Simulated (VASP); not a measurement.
# TaN (P6_3mc) in VASP: single point with PBEsol

Aim: the single point of TaN with PBEsol.

All numbers are computed with VASP 6.6.1; they aren't measurements. Logs are shortened: lines on timing, memory, paths and dates and some standing lists are left out, and cuts for length are marked.

## (1) The cell of the first run

It takes space group P6_3mc (No. 186, hexagonal). The conventional cell has a = 3.124 Å, b = 3.124 Å, c = 6.048 Å, α = 90.00°, β = 90.00°, γ = 120.00°. Ta (site symmetry 3m) has 4 N at 1.97 to 2.09 Å within 2.6 Å. N (site symmetry 3m) has 4 Ta at 1.97 to 2.09 Å within 2.6 Å.

## (2) Single point, PBEsol

INCAR reads:

```
SYSTEM = TaN
PREC = Accurate
ENCUT = 700
EDIFF = 1E-6
ISMEAR = -1
SIGMA = 0.02
LREAL = .FALSE.
LASPH = .TRUE.
NELM = 120
ALGO = Normal
ISIF = 2
LWAVE = .FALSE.
LCHARG = .FALSE.
GGA = PS
NBANDS = 26
GGA_COMPAT = .FALSE.
```

KPOINTS reads:

```
regular mesh
0
G
  10 10 5
  0 0 0
```

POSCAR reads:

```
TaN
1.0
    3.1237644157      0.0000000000      0.0000000000
   -1.5618822079      2.7052593394      0.0000000000
    0.0000000000      0.0000000000      6.0477078218
Ta N
2 2
Direct
    0.3333333333      0.6666666667      0.0298993550
    0.6666666667      0.3333333333      0.5298993550
    0.3333333333      0.6666666667      0.3551006450
    0.6666666667      0.3333333333      0.8551006450
```

Potentials or basis: VASP PAW PBE potentials, release 64 (Ta_sv_GW, N).

Run with:

```console
> cat potpaw_PBE.64/Ta_sv_GW/POTCAR potpaw_PBE.64/N/POTCAR > POTCAR
> mpirun -np 1 vasp_std > vasp.out
```

OUTCAR:

```text
SYSTEM = TaN
   PREC = Accurate
   ENCUT = 700
   EDIFF = 1E-6
   ISMEAR = -1
   LREAL = .FALSE.
   LASPH = .TRUE.
   NELM = 120
   ISIF = 2
   GGA = PS

 ion  position               nearest neighbor table
   1  0.333  0.667  0.030-   3 1.97   4 2.09   4 2.09   4 2.09
   2  0.667  0.333  0.530-   4 1.97   3 2.09   3 2.09   3 2.09
   3  0.333  0.667  0.355-   1 1.97   2 2.09   2 2.09   2 2.09
   4  0.667  0.333  0.855-   2 1.97   1 2.09   1 2.09   1 2.09

  LATTYP: Found a hexagonal cell.
 ALAT       =     3.1237644157
 C/A-ratio  =     1.9360319848

  Lattice vectors:

 A1 = (   3.1237644157,   0.0000000000,   0.0000000000)
 A2 = (  -1.5618822079,   2.7052593394,   0.0000000000)
 A3 = (   0.0000000000,   0.0000000000,   6.0477078218)

Analysis of symmetry for initial positions (statically):
=====================================================================
 Subroutine PRICEL returns:
 Original cell was already a primitive cell.

 Routine SETGRP: Setting up the symmetry group for a
 hexagonal supercell.

 Subroutine GETGRP returns: Found 12 space group operations
 (whereof  6 operations were pure point group operations)
 out of a pool of 24 trial point group operations.

The static configuration has the point symmetry C_3v.
 The point group associated with its full space group is C_6v.

Analysis of symmetry for dynamics (positions and initial velocities):
=====================================================================
 Subroutine PRICEL returns:
 Original cell was already a primitive cell.

 Routine SETGRP: Setting up the symmetry group for a
 hexagonal supercell.

 Subroutine GETGRP returns: Found 12 space group operations
 (whereof  6 operations were pure point group operations)
 out of a pool of 24 trial point group operations.

The dynamic configuration has the point symmetry C_3v.
 The point group associated with its full space group is C_6v.

 Subroutine INISYM returns: Found 12 space group operations
 (whereof  6 operations are pure point group operations),
 and found     1 'primitive' translations

----------------------------------------------------------------------------------------

                                     Primitive cell

  volume of cell :      51.1067

  direct lattice vectors                    reciprocal lattice vectors
     3.123764416  0.000000000  0.000000000     0.320126574  0.184825164  0.000000000
    -1.561882208  2.705259339  0.000000000     0.000000000  0.369650327  0.000000000
     0.000000000  0.000000000  6.047707822     0.000000000  0.000000000  0.165351903

  length of vectors
     3.123764416  3.123764416  6.047707822     0.369650327  0.369650327  0.165351903

  position of ions in fractional coordinates (direct lattice)
     0.333333333  0.666666667  0.029899355
     0.666666667  0.333333333  0.529899355
     0.333333333  0.666666667  0.355100645
     0.666666667  0.333333333  0.855100645

  ion indices of the primitive-cell ions
   primitive index   ion index
                 1           1
                 2           2
                 3           3
                 4           4

----------------------------------------------------------------------------------------

 KPOINTS: regular mesh

Automatic generation of k-mesh.
 Grid dimensions read from file:
 generate k-points for:   10   10    5

 Generating k-lattice:

  Cartesian coordinates                     Fractional coordinates (reciprocal lattice)
     0.032012657  0.018482516  0.000000000     0.100000000  0.000000000  0.000000000
     0.000000000  0.036965033  0.000000000     0.000000000  0.100000000  0.000000000
     0.000000000  0.000000000  0.033070381     0.000000000  0.000000000  0.200000000

  Length of vectors
     0.036965033  0.036965033  0.033070381

  Shift w.r.t. Gamma in fractional coordinates (k-lattice)
     0.000000000  0.000000000  0.000000000

 Subroutine IBZKPT returns following result:
 ===========================================

 Found     42 irreducible k-points:

 Following reciprocal coordinates:
            Coordinates               Weight
  0.000000  0.000000  0.000000      1.000000
  0.100000 -0.000000  0.000000      6.000000
  0.200000 -0.000000  0.000000      6.000000
  0.300000  0.000000  0.000000      6.000000
  0.400000 -0.000000  0.000000      6.000000
  0.500000  0.000000  0.000000      3.000000
[... 16 lines left out ...]
  0.300000  0.100000  0.200000     24.000000
  0.400000  0.100000  0.200000     24.000000
 [... further k-points ...]
   k-points           NKPTS =     42   k-points in BZ     NKDIM =     42   number of bands    NBANDS=     26
   number of dos      NEDOS =    301   number of ions     NIONS =      4
   total plane-waves  NPLWV =  42336
   dimension x,y,z NGX =    28 NGY =   28 NGZ =   54
   dimension x,y,z NGXF=    56 NGYF=   56 NGZF=  108
   ions per type =               2   2
   NGX,Y,Z   is equivalent  to a cutoff of  14.90, 14.90, 14.84 a.u.
   NGXF,Y,Z  is equivalent  to a cutoff of  29.80, 29.80, 29.69 a.u.
 SYSTEM =  TaN
   PREC   = accura    normal or accurate (medium, high low for compatibility)
   ISTART =      0    job   : 0-new  1-cont  2-samecut
   ICHARG =      2    charge: 1-file 2-atom 10-const
   ISPIN  =      1    spin polarized calculation?
   LNONCOLLINEAR =      F non collinear calculations
   LSORBIT =      F    spin-orbit coupling
   LASPH  =      T    aspherical Exc in radial PAW
   ENCUT  =  700.0 eV  51.45 Ry    7.17 a.u.   6.74  6.74 13.05*2*pi/ulx,y,z
   NELM   =    120;   NELMIN=  2; NELMDL= -5     # of ELM steps
   EDIFF  = 0.1E-05   stopping-criterion for ELM
   LREAL  =      F    real-space projection
   EDIFFG = 0.1E-04   stopping-criterion for IOM
   NSW    =      0    number of steps for IOM
   IBRION =     -1    ionic relax: 0-MD 1-quasi-New 2-CG
   NFREE  =      0    steps in history (QN), initial steepest desc. (CG)
   ISIF   =      2    stress and relaxation
   ISYM   =      2    0-nonsym 1-usesym 2-fastsym
   POTIM  = 0.5000    time-step for ionic-motion
   TEBEG  =    0.0;   TEEND  =   0.0 temperature during run
   PSTRESS=    0.0 pullay stress
   NELECT =      36.0000    total number of electrons
   NUPDOWN=      -1.0000    fix difference up-down
   EMIN   =  10.00;   EMAX   =-10.00  energy-range for DOS
   EFERMI =   0.00;   METHOD = LEGACY
   ISMEAR =    -1;   SIGMA  =   0.02  broadening in eV -4-tet -1-fermi 0-gaus
   EFERMI_NEDOS =   21; number of points for ismear=-14 and -15
   IALGO  =     38    algorithm
   IMIX   =      4    mixing-type and parameters
     AMIX     =   0.40;   BMIX     =  1.00
     AMIX_MAG =   1.60;   BMIX_MAG =  1.00
  volume/ion in A,a.u.               =      12.78        86.22
  Fermi-wavevector in a.u.,A,eV,Ry     =   1.456631  2.752634 28.868502  2.121775
  Thomas-Fermi vector in A             =   2.573527
   LORBIT       =      0    0 simple, 1 ext, 2 COOP (PROOUT), +10 PAW based schemes
   GGA     = PS    functional components
   LHFCALC =     F    Hartree Fock is set to
   AEXX    =    0.0000 exact exchange contribution
   IVDW    =     0    specifies the selected vdW correction
   LEPSILON=     F    determine dielectric tensor
   LRPA    =     F    only Hartree local field effects (RPA)
 non-spin polarized calculation
  energy-cutoff  :      700.00
  volume of cell :       51.11
 maximum number of plane-waves:      2168
 NGX is ok and might be reduce to    28

 number of electron      36.0000002 magnetization

 Free energy of the ion-electron system (eV)
  ---------------------------------------------------
  ext. energy  EPLUGINS =         0.00000000
  ---------------------------------------------------
  free energy    TOTEN  =       -50.88875567 eV

  energy without entropy =      -50.88736518  energy(sigma->0) =      -50.88806043

 E-fermi :  10.0807     XC(G=0): -12.7108

 val. band max:       10.0802154495   @ k =   0.1000  -0.0000   0.4000
 cond. band min:      10.1433050696   @ k =   0.0000   0.0000   0.4000
 fundamental gap:      0.0630896200
 Fermi energy:        10.0807426764

 k-point     1 :       0.0000    0.0000    0.0000
  band No.  band energies     occupation
      1     -58.5804      2.00000
      2     -58.5690      2.00000
      3     -25.4590      2.00000
      4     -25.0887      2.00000
      5     -24.8220      2.00000
      6     -24.8220      2.00000
[... 18 lines left out ...]
     25      15.2220      0.00000
     26      16.9033      0.00000

 k-point     2 :       0.1000   -0.0000    0.0000
  band No.  band energies     occupation
      1     -58.5769      2.00000
      2     -58.5660      2.00000
      3     -25.4425      2.00000
      4     -25.0875      2.00000
      5     -24.8797      2.00000
      6     -24.8508      2.00000
[... 18 lines left out ...]
     25      15.8792      0.00000
     26      16.3352      0.00000

 k-point     3 :       0.2000   -0.0000    0.0000
  band No.  band energies     occupation
      1     -58.5675      2.00000
      2     -58.5581      2.00000
      3     -25.3981      2.00000
      4     -25.0869      2.00000
      5     -25.0274      2.00000
      6     -25.0028      2.00000
[... 18 lines left out ...]
     25      15.8960      0.00000
     26      17.3509      0.00000

 k-point     4 :       0.3000    0.0000    0.0000
  band No.  band energies     occupation
      1     -58.5558      2.00000
      2     -58.5484      2.00000
      3     -25.3460      2.00000
      4     -25.2035      2.00000
      5     -25.1821      2.00000
      6     -25.0872      2.00000
[... 18 lines left out ...]
     25      15.6860      0.00000
     26      17.1776      0.00000
[... 496 lines left out ...]
      1     -58.5591      2.00000
      2     -58.5525      2.00000
      3     -25.3426      2.00000
      4     -25.1566      2.00000
      5     -25.1146      2.00000
      6     -25.0751      2.00000
[... 18 lines left out ...]
     25      15.6403      0.00000
     26      17.0161      0.00000

 k-point    23 :       0.3000    0.1000    0.2000
  band No.  band energies     occupation
      1     -58.5485      2.00000
      2     -58.5438      2.00000
      3     -25.3396      2.00000
      4     -25.2841      2.00000
      5     -25.2116      2.00000
      6     -25.1015      2.00000
[... 18 lines left out ...]
     25      16.1543      0.00000
     26      16.2724      0.00000

 k-point    24 :       0.4000    0.1000    0.2000
  band No.  band energies     occupation
      1     -58.5417      2.00000
      2     -58.5386      2.00000
      3     -25.4026      2.00000
      4     -25.3687      2.00000
      5     -25.2015      2.00000
      6     -25.1135      2.00000
[... 18 lines left out ...]
     25      15.2751      0.00000
     26      16.1620      0.00000

 [... further k-points ...]

------------------------ aborting loop because EDIFF is reached ----------------------------------------

  FORCE on cell =-STRESS in cart. coord.  units (eV):
  Direction    XX          YY          ZZ          XY          YZ          ZX
  --------------------------------------------------------------------------------------
  -------------------------------------------------------------------------------------
  Total       -0.0217438     -0.0217438      0.0809314      0.0000000      0.0000000      0.0000000
  in kB       -0.6816616     -0.6816616      2.5371715      0.0000000      0.0000000      0.0000000
  external PRESSURE =       0.3912828 kB  Pullay stress =       0.0000000 kB

 VOLUME and BASIS-vectors are now :
 -----------------------------------------------------------------------------
  energy-cutoff  :      700.00
  volume of cell :       51.11
      direct lattice vectors                 reciprocal lattice vectors
     3.123764416  0.000000000  0.000000000     0.320126574  0.184825164  0.000000000
    -1.561882208  2.705259339  0.000000000     0.000000000  0.369650327  0.000000000
     0.000000000  0.000000000  6.047707822     0.000000000  0.000000000  0.165351903

 POSITION                                       TOTAL-FORCE (eV/Angst)
 -----------------------------------------------------------------------------------
     -0.00000      1.80351      0.18082         0.000000     -0.000000     -0.007809
      1.56188      0.90175      3.20468        -0.000000     -0.000000     -0.007809
     -0.00000      1.80351      2.14754        -0.000000     -0.000000      0.007809
      1.56188      0.90175      5.17140        -0.000000      0.000000      0.007809
 -----------------------------------------------------------------------------------
    total drift:                               -0.000001      0.000000      0.000082

  FREE ENERGIE OF THE ION-ELECTRON SYSTEM (eV)
  ---------------------------------------------------
  free  energy   TOTEN  =       -50.8887556658 eV

  energy  without entropy=      -50.8873651843  energy(sigma->0) =      -50.88806043
```

It took 2.1 min on 1 thread of Intel Xeon Platinum 8259CL at 2.50GHz (Skylake/Cascade Lake), shared host; peak memory 0.24 GiB.

What came out:

```yaml
Free_energy: -50.8888 eV
Pressure: 0.0 GPa
Largest_force: 0.008 eV/Å
Band_gap_on_the_k_mesh: zero (bands 18 and 19 overlap by 0.48 eV)
```

Forces on the atoms (eV/Å):
```
Ta   0.000  0.000 -0.008
Ta   0.000  0.000 -0.008
N    0.000  0.000  0.008
N    0.000  0.000  0.008
```

Caveat: the PAW data sets were made with another functional, which shifts forces and pressure a little; spin-orbit coupling is left out, which moves the levels of the heavy elements.

The gap in the log of VASP goes by the Fermi energy; the results here count the filled bands.